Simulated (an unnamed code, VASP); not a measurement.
## Ba in VASP and in the unnamed code

```
CELL_PARAMETERS angstrom
0.00000 3.70466 3.70466
3.70466 0.00000 3.70466
3.70466 3.70466 0.00000
ATOMIC_POSITIONS crystal
Ba 0.87500 0.87500 0.87500
Ba 0.12500 0.12500 0.12500
```

Alike in both runs: functional PBEsol; k mesh 9 × 9 × 9; occupations fermi-dirac, width 0.05 eV; no spin polarisation.

The unnamed code relaxed the structure, and its values are those at the end. VASP's run is a single point on that final structure, the one shown.

|  | VASP | unnamed code |
| --- | --- | --- |
| version | VASP 6.6.1 | unnamed code |
| potentials or method | VASP PAW PBE potentials, release 64 (Ba_sv) | PAW with the unnamed code's default frozen-core files, scalar-relativistic |
| plane-wave cutoff (eV) | 520 | 420 |
| valence electrons in the cell | 20 | 20 |

VASP gave:

```
pressure (GPa) : 0.7
```

Q: What did the unnamed code give for the same quantities?

A: Pressure (GPa): 0.0.

VASP's potentials were made for PBE, not for PBEsol.

Spin-orbit coupling is off throughout.

How long it took:

|  | VASP | unnamed code |
| --- | --- | --- |
| wall time | not given | 25 s |
| run on | 1 core | 1 thread |
| processor | Intel Xeon Platinum 8259CL (Skylake/Cascade Lake) | Arm Neoverse V1 |
| launch command | `mpirun -np 1 vasp_std > vasp.out` | `dft run input.yaml --threads 1 --pin off --max-ram 2048MiB --backend cpu --events-out ev --progress --plain --runs-dir out` |

Each time is that of a single run on a host shared with other jobs, which can slow it. The unnamed code's time covers its whole relaxation, of 6 steps. The unnamed code was a development build. These times show the scale of the cost.
